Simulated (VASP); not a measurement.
A run of VASP 6.6.1 is set up as follows.

File INCAR:

```
SYSTEM = C
PREC = Accurate
ENCUT = 600
EDIFF = 1E-6
ISMEAR = 1
SIGMA = 0.4
LREAL = .False.
LASPH = .True.
NELM = 120
ALGO = Normal
ISIF = 2
LWAVE = .False.
LCHARG = .False.
NBANDS = 11
GGA_COMPAT = .False.
```

Contents of KPOINTS:

```
Automatic mesh
0
Gamma
  12 12 12
  0 0 0
```

Contents of POSCAR:

```
C
1.0
    0.0000000000      1.8502775000      1.8502775000
    1.7834000000      0.0668775000      1.7834000000
    1.7834000000      1.7834000000      0.0668775000
C
2
Direct
    0.5000000000      0.5000000000      0.5000000000
    0.7500000000      0.7500000000      0.7500000000
```

Potentials or basis: VASP PAW LDA potentials, release 64 (C).

Run with:

```bash
$ cat potpaw_LDA.64/C/POTCAR > POTCAR
$ mpirun -np 1 vasp_std > vasp.out
```

Problem. Estimate the largest force.

Solution. 0.221 eV/Å.

Problem. Predict the pressure.

Solution. -9.4 GPa.

Problem. Estimate the band gap on the k mesh.

Solution. 3.26 eV (least direct gap 4.38 eV).

Forces on the atoms (eV/Å):
```
C    0.221  0.000  0.000
C   -0.221  0.000  0.000
```

Caveat: the cell differs from its parent crystal (strain +0.0750 x Voigt [0, 0, 0, 1, 0, 0]); the cell stands under tension. A k mesh can miss the band edges.

The LDA single point behind this (2 atoms in its input) took 17 s of wall time on one MPI rank of Intel Xeon (Emerald Rapids). The host was shared, so the time is rough.
